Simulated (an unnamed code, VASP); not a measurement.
Mg in VASP and in the unnamed code

The input INCAR:

```
SYSTEM = Mg
PREC = Accurate
ENCUT = 520
EDIFF = 1E-6
ISMEAR = -1
SIGMA = 0.05
LREAL = .False.
LASPH = .True.
NELM = 60
ALGO = Normal
ISIF = 2
LWAVE = .False.
LCHARG = .False.
GGA = PE
NBANDS = 9
```

KPOINTS

```
regular mesh
0
Gamma
  16 16 16
  0 0 0
```

The input POSCAR:

```
Mg
1.0
   -2.6655954601      2.6655954601      1.4122708706
    2.6655954601     -2.6655954601      1.4122708706
    2.6655954601      2.6655954601     -1.4122708706
Mg
2
Direct
   -0.3750000000     -0.1250000000     -0.2500000000
    0.3750000000      0.1250000000      0.2500000000
```

Input for the unnamed code:

```yaml
crystal:
  lattice:
    - [-2.6655954601, 2.6655954601, 1.4122708706]
    - [2.6655954601, -2.6655954601, 1.4122708706]
    - [2.6655954601, 2.6655954601, -1.4122708706]
  atoms:
    - { symbol: Mg, position: [-0.375, -0.125, -0.25] }
    - { symbol: Mg, position: [0.375, 0.125, 0.25] }
kpoints:
  mp_grid: { grid: [16, 16, 16] }
scf:
  occupations: { method: fermi_dirac, width: 0.05 }
hamiltonian:
  xc: pbe
  pseudopotentials: { kind: all_electron, lapw: { basis_error: 0.001 } }
output:
  forces: true
  stress: true
  eigenvalues: true
  populations: true
```

Change from the starting cell: volume scaled by 0.78, LAPW.

Alike in both runs: task single point; functional PBE; k mesh 16 × 16 × 16; occupations fermi-dirac, width 0.05 eV; no spin polarisation.

```csv
,VASP,unnamed code
version,VASP 6.6.1,unnamed code
potentials or method,"VASP PAW PBE potentials, release 64 (Mg), cutoff 520 eV","all-electron LAPW, scalar-relativistic"
```

|  | VASP | unnamed code | unnamed code less VASP |
| --- | --- | --- | --- |
| pressure (GPa) | 10.4 | 10.4 | +0.02 |

The unnamed code ran all-electron here, and VASP with PAW potentials.

Run times:

- unnamed code: 24 s of wall time on 1 thread of an Arm Neoverse V1, started by `dft run input.yaml --threads 1 --pin off --max-ram 2048MiB --backend cpu --events-out ev --progress --plain --runs-dir out`.

Each time is that of a single run on a host shared with other jobs, which can slow it. A time includes anything else that the run computed. The unnamed code was a development build.
